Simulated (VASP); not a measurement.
Here is a VASP 6.6.1 calculation.

The input INCAR:

```
  PREC = Accurate
  ENCUT = 400
  EDIFF = 1E-6
  ISMEAR = 0
  SIGMA = 0.02
  LREAL = F
  LASPH = T
  NELM = 120
  ALGO = Normal
  ISIF = 2
  LWAVE = F
  LCHARG = F
  LDIPOL = T
  IDIPOL = 3
  DIPOL = 0.5 0.5 0.500
  GGA = PE
  IVDW = 12
  NBANDS = 11
  GGA_COMPAT = F
  NELMDL = -8
```

KPOINTS

```
Automatic mesh
0
Gamma
  9 9 1
```

File POSCAR:

```
AlAs
1.0
    4.0470000000      0.0000000000      0.0000000000
   -2.0235000000      3.5048048091      0.0000000000
    0.0000000000      0.0000000000     28.0000000000
Al As
1 1
Direct
    0.3333333333      0.6666666667      0.5178571429
    0.6666666667      0.3333333333      0.4821428571
```

Potentials or basis: VASP PAW PBE potentials, release 64 (Al, As).

The run is started by

```sh
$ cat potpaw_PBE.64/Al/POTCAR potpaw_PBE.64/As/POTCAR > POTCAR
$ mpirun -np 1 vasp_std > vasp.out
```

**Question.** What does it give for the band gap on the k mesh?

**Answer.** 0.82 eV (least direct gap 1.14 eV).

**Question.** Predict the dispersion energy per atom.

**Answer.** -0.129 eV.

**Question.** What does it give for the largest force?

**Answer.** 1.809 eV/Å.

Forces on the atoms (eV/Å):
```
Al   0.000  0.000 -1.809
As   0.000  0.000  1.809
```

Run time: the PBE+D3(BJ) single point behind this (2 atoms in its input) took 70 s of wall time on one MPI rank of Intel Xeon 8481C. The host was shared with other jobs.
